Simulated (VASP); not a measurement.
AlAs:

```
Al As
1.0
     0.00000    2.83892    2.83892
     2.83892    0.00000    2.83892
     2.83892    2.83892    0.00000
Al As
1 1
Direct
  0.00000 0.00000 0.00000
  0.25000 0.25000 0.25000
```

Base run:

| Property | Result |
| --- | --- |
| Program | VASP 6.6.1 |
| Functional | PBE |
| Potentials or basis | VASP PAW PBE potentials, release 64 (Al, As) |
| Cutoff | 500 eV |
| k mesh | 6 × 6 × 6 |
| Occupations | gaussian, width 0.01 eV |
| Spin | no spin polarisation |

Its results: band gap on the k mesh 1.45 eV (least direct gap 1.99 eV); pressure 2.1 GPa.

The run is repeated on the same cell with these changes: functional from PBE to PBE-based screened hybrid with 5 % exact exchange; cutoff from 500 eV to 400 eV; k mesh from 6 × 6 × 6 to 4 × 4 × 4. What comes out?

Band gap on the k mesh 1.53 eV (least direct gap 2.12 eV); pressure 1.9 GPa.

Several settings changed at once.

Caveats: some runs use coarse meshes; the PAW data sets were made with another functional, which shifts forces and pressure a little (at least some runs).

A k mesh can miss the band edges.

Timing: of two timed runs behind this (inputs of 2 atoms), the shorter took 6.4 s of wall time and the longer 43 s, on one MPI rank of AMD EPYC 7R13 (Zen 3). Among them: PBE single point, 6.4 s. Launch command: `mpirun -np 1 vasp_std > vasp.out`. The hosts were shared with other jobs, which can slow a run.
